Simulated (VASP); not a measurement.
# SiTe (Pm-3m) in VASP: notebook

SiTe is run at these levels: HSE06, PBE; tasks: single point.

All numbers are computed with VASP 6.6.1; they aren't measurements. Logs are shortened: lines on timing, memory, paths and dates and some standing lists are left out, and cuts for length are marked.

## 1. The cell of the first run

It takes space group Pm-3m (No. 221, cubic). The conventional cell has a = 3.768 Å, b = 3.768 Å, c = 3.768 Å, α = 90.00°, β = 90.00°, γ = 90.00°. Within 4.3 Å of Si (site symmetry m-3m) lie 8 Te at 3.26 Å and 6 Si at 3.77 Å. Within 4.3 Å of Te (site symmetry m-3m) lie 8 Si at 3.26 Å and 6 Te at 3.77 Å.

## 2. Single point, HSE06

The input, POSCAR:

```
SiTe
1.0
    3.7679526000      0.0000000000      0.0000000000
    0.0000000000      3.7679526000      0.0000000000
    0.0000000000      0.0000000000      3.7679526000
Si Te
1 1
Direct
    0.0000000000      0.0000000000      0.0000000000
    0.5000000000      0.5000000000      0.5000000000
```

The input, INCAR.step1:

```
SYSTEM = SiTe
  ALGO = Normal
  EDIFF = 1E-5
  ENCUT = 400
  GGA = PE
  GGA_COMPAT = .False.
  ISIF = 2
  ISMEAR = -1
  LASPH = .True.
  LCHARG = .False.
  LREAL = .False.
  LWAVE = .True.
  NBANDS = 12
  NELM = 120
  PREC = Accurate
  SIGMA = 0.05
```

The input, INCAR.step2:

```
SYSTEM = SiTe
  ALGO = Normal
  EDIFF = 1E-6
  ENCUT = 400
  GGA = PE
  GGA_COMPAT = .False.
  HFSCREEN = 0.2079
  ISIF = 2
  ISMEAR = -1
  ISTART = 1
  LASPH = .True.
  LCHARG = .False.
  LHFCALC = .True.
  LREAL = .False.
  LWAVE = .False.
  NBANDS = 12
  NELM = 120
  PREC = Accurate
  PRECFOCK = Normal
  SIGMA = 0.05
```

The input, KPOINTS:

```
k-points
0
Gamma
  4 4 4
  0 0 0
```

Potentials or basis: VASP PAW PBE potentials, release 64 (Si, Te).

The run is started by

```sh
$ cat potpaw_PBE.64/Si/POTCAR potpaw_PBE.64/Te/POTCAR > POTCAR
$ cp INCAR.step1 INCAR
$ mpirun -np 1 vasp_std > vasp.out
$ cp INCAR.step2 INCAR
$ mpirun -np 1 vasp_std > vasp.out
```

OUTCAR:

```text
SYSTEM = SiTe
   EDIFF = 1E-6
   ENCUT = 400
   GGA = PE
   HFSCREEN = 0.2079
   ISIF = 2
   ISMEAR = -1
   ISTART = 1
   LASPH = .True.
   LHFCALC = .True.
   LREAL = .False.
   NELM = 120
   PREC = Accurate
   PRECFOCK = Normal

 ion  position               nearest neighbor table
   1  0.000  0.000  0.000-   2 3.26   2 3.26   2 3.26   2 3.26   2 3.26   2 3.26   2 3.26   2 3.26

   2  0.500  0.500  0.500-   1 3.26   1 3.26   1 3.26   1 3.26   1 3.26   1 3.26   1 3.26   1 3.26

  LATTYP: Found a simple cubic cell.
 ALAT       =     3.7679526000

  Lattice vectors:

 A1 = (   3.7679526000,   0.0000000000,   0.0000000000)
 A2 = (   0.0000000000,   3.7679526000,   0.0000000000)
 A3 = (   0.0000000000,   0.0000000000,   3.7679526000)

Analysis of symmetry for initial positions (statically):
=====================================================================
 Subroutine PRICEL returns:
 Original cell was already a primitive cell.

 Routine SETGRP: Setting up the symmetry group for a
 simple cubic supercell.

 Subroutine GETGRP returns: Found 48 space group operations
 (whereof 48 operations were pure point group operations)
 out of a pool of 48 trial point group operations.

The static configuration has the point symmetry O_h .

Analysis of symmetry for dynamics (positions and initial velocities):
=====================================================================
 Subroutine PRICEL returns:
 Original cell was already a primitive cell.

 Routine SETGRP: Setting up the symmetry group for a
 simple cubic supercell.

 Subroutine GETGRP returns: Found 48 space group operations
 (whereof 48 operations were pure point group operations)
 out of a pool of 48 trial point group operations.

The dynamic configuration has the point symmetry O_h .

 Subroutine INISYM returns: Found 48 space group operations
 (whereof 48 operations are pure point group operations),
 and found     1 'primitive' translations

----------------------------------------------------------------------------------------

                                     Primitive cell

  volume of cell :      53.4954

  direct lattice vectors                    reciprocal lattice vectors
     3.767952600  0.000000000  0.000000000     0.265396120  0.000000000  0.000000000
     0.000000000  3.767952600  0.000000000     0.000000000  0.265396120  0.000000000
     0.000000000  0.000000000  3.767952600     0.000000000  0.000000000  0.265396120

  length of vectors
     3.767952600  3.767952600  3.767952600     0.265396120  0.265396120  0.265396120

[... 84 lines left out ...]
     AMIX     =   0.40;   BMIX     =  1.00
     AMIX_MAG =   1.60;   BMIX_MAG =  1.00
  volume/ion in A,a.u.               =      26.75       180.50
  Fermi-wavevector in a.u.,A,eV,Ry     =   0.936058  1.768893 11.921486  0.876204
  Thomas-Fermi vector in A             =   2.063029
   LORBIT       =      0    0 simple, 1 ext, 2 COOP (PROOUT), +10 PAW based schemes
   GGA     = PE    functional components
   LHFCALC =     T    Hartree Fock is set to
   PRECFOCK=normal    Normal, Fast or Accurate (Low or Medium for compatibility)
   ENCUT4O =  -1.0   cutoff for four orbital integrals eV
   NKREDX  =     1    reduce k-point grid by
   NKREDY  =     1    reduce k-point grid by
   NKREDZ  =     1    reduce k-point grid by
   AEXX    =    0.2500 exact exchange contribution
   HFSCREEN=    0.2079 screening length (either q_TF or 0.3 A-1)
   HFSCREENC=   0.2079 screening length for correlation (either q_TF or 0.3 A-1)
   ENCUTFOCK=  -1.0 apply spherical cutoff to Coloumb kernel
   IVDW    =     0    specifies the selected vdW correction
   LEPSILON=     F    determine dielectric tensor
   LRPA    =     F    only Hartree local field effects (RPA)
 non-spin polarized calculation
  energy-cutoff  :      400.00
  volume of cell :       53.50
 maximum number of plane-waves:       992
 NGX is ok and might be reduce to    28

 number of electron      10.0000003 magnetization

 Free energy of the ion-electron system (eV)
  ---------------------------------------------------
  ext. energy  EPLUGINS =         0.00000000
  ---------------------------------------------------
  free energy    TOTEN  =        -8.50126510 eV

  energy without entropy =       -8.49940939  energy(sigma->0) =       -8.50033725

 E-fermi :   5.9732     XC(G=0):  -8.0081

 val. band max:        5.7621031975   @ k =   0.5000   0.0000   0.0000
 cond. band min:       6.2237826295   @ k =   0.5000   0.2500   0.0000
 fundamental gap:      0.4616794320
 Fermi energy:         5.9731762700

 k-point     1 :       0.0000    0.0000    0.0000
  band No.  band energies     occupation
      1      -8.0804      2.00000
      2       0.0786      2.00000
      3       3.9195      2.00000
      4       3.9195      2.00000
      5       3.9195      2.00000
      6       9.7388      0.00000
      7       9.7388      0.00000
      8      11.3758      0.00000
      9      11.3758      0.00000
     10      11.3758      0.00000
     11      16.9973      0.00000
     12      16.9973      0.00000
[... 121 lines left out ...]
 k-point    10 :       0.5000    0.5000    0.5000
  band No.  band energies     occupation
      1      -4.8132      2.00000
      2      -0.3180      2.00000
      3       2.4494      2.00000
      4       2.4494      2.00000
      5       2.4494      2.00000
      6       4.4264      2.00000
      7       4.4264      2.00000
      8       4.4264      2.00000
      9      20.5949      0.00000
     10      20.5949      0.00000
     11      20.5949      0.00000
     12      20.9099      0.00000

------------------------ aborting loop because EDIFF is reached ----------------------------------------

  FORCE on cell =-STRESS in cart. coord.  units (eV):
  Direction    XX          YY          ZZ          XY          YZ          ZX
  --------------------------------------------------------------------------------------
  -------------------------------------------------------------------------------------
  Total       -2.5948212     -2.5948212     -2.5948212      0.0000000      0.0000000     -0.0000000
  in kB      -77.7144403    -77.7144403    -77.7144403      0.0000000      0.0000000     -0.0000000
  external PRESSURE =     -77.7144403 kB  Pullay stress =       0.0000000 kB

 VOLUME and BASIS-vectors are now :
 -----------------------------------------------------------------------------
  energy-cutoff  :      400.00
  volume of cell :       53.50
      direct lattice vectors                 reciprocal lattice vectors
     3.767952600  0.000000000  0.000000000     0.265396120  0.000000000  0.000000000
     0.000000000  3.767952600  0.000000000     0.000000000  0.265396120  0.000000000
     0.000000000  0.000000000  3.767952600     0.000000000  0.000000000  0.265396120

 POSITION                                       TOTAL-FORCE (eV/Angst)
 -----------------------------------------------------------------------------------
      0.00000      0.00000      0.00000         0.000000      0.000000      0.000000
      1.88398      1.88398      1.88398         0.000000      0.000000      0.000000
 -----------------------------------------------------------------------------------
    total drift:                               -0.000116     -0.000108      0.000035

  FREE ENERGIE OF THE ION-ELECTRON SYSTEM (eV)
  ---------------------------------------------------
  free  energy   TOTEN  =        -8.5012651023 eV

  energy  without entropy=       -8.4994093924  energy(sigma->0) =       -8.50033725
```

Wall time 2.4 min (1 thread of Intel Xeon (Emerald Rapids), shared host); peak memory 0.26 GiB.

Results:

| Property | Result |
| --- | --- |
| Free energy | -8.5013 eV |
| Pressure | -7.8 GPa |
| Band gap on the k mesh | zero (bands 5 and 6 overlap by 2.37 eV) |

Caveat: the k points lie up to 0.42 Å⁻¹ apart, too coarse for converged energies and pressures of a metal; the PAW data sets were made with another functional, which shifts forces and pressure a little; spin-orbit coupling is left out, which moves the levels of the heavy elements.

## 3. Single point, PBE

The input, INCAR:

```
PREC = Accurate ; ENCUT = 500
EDIFF = 1E-6 ; ISMEAR = -1
SIGMA = 0.04 ; LREAL = F
LASPH = T ; NELM = 120
ALGO = Normal ; ISIF = 2
LWAVE = F ; LCHARG = T
GGA = PE ; LELF = T
LVHAR = T ; NBANDS = 12
GGA_COMPAT = F
```

The input, KPOINTS:

```
regular mesh
0
Gamma
  4 4 4
```

POSCAR is that of step 2.

Potentials or basis: VASP PAW PBE potentials, release 64 (Si, Te).

The run is started by

```sh
$ cat potpaw_PBE.64/Si/POTCAR potpaw_PBE.64/Te/POTCAR > POTCAR
$ mpirun -np 1 vasp_std > vasp.out
```

Wall time 8 s (1 thread of Intel Xeon (Emerald Rapids), shared host); peak memory 0.15 GiB.

Results (log left out):

| Item | Value |
| --- | --- |
| Free energy | -7.1500 eV |
| Pressure | -6.0 GPa |
| Band gap on the k mesh | zero (bands 5 and 6 overlap by 2.20 eV) |

Levels at points of the mesh, in eV from the Fermi level:
| k point | band 1 | band 2 | band 3 | band 4 | band 5 | band 6 | band 7 | band 8 | band 9 | band 10 |
| --- | --- | --- | --- | --- | --- | --- | --- | --- | --- | --- |
| (0.00, 0.00, 0.00) | -12.59 | -5.24 | -1.72 | -1.72 | -1.72 | 3.37 | 3.37 | 4.68 | 4.68 | 4.68 |
| (0.50, 0.00, 0.00) | -11.34 | -8.25 | -0.25 | -0.12 | -0.12 | 0.19 | 1.56 | 1.56 | 5.65 | 6.02 |
| (0.50, 0.50, 0.00) | -10.49 | -6.48 | -4.92 | -4.92 | 0.71 | 2.39 | 3.58 | 3.58 | 6.14 | 6.57 |
| (0.50, 0.50, 0.50) | -9.79 | -5.48 | -3.08 | -3.08 | -3.08 | -1.48 | -1.48 | -1.48 | 13.44 | 13.44 |

Caveat: the k points lie up to 0.42 Å⁻¹ apart, too coarse for converged energies and pressures of a metal; spin-orbit coupling is left out, which moves the levels of the heavy elements.

The gap in the log of VASP goes by the Fermi energy; the results here count the filled bands.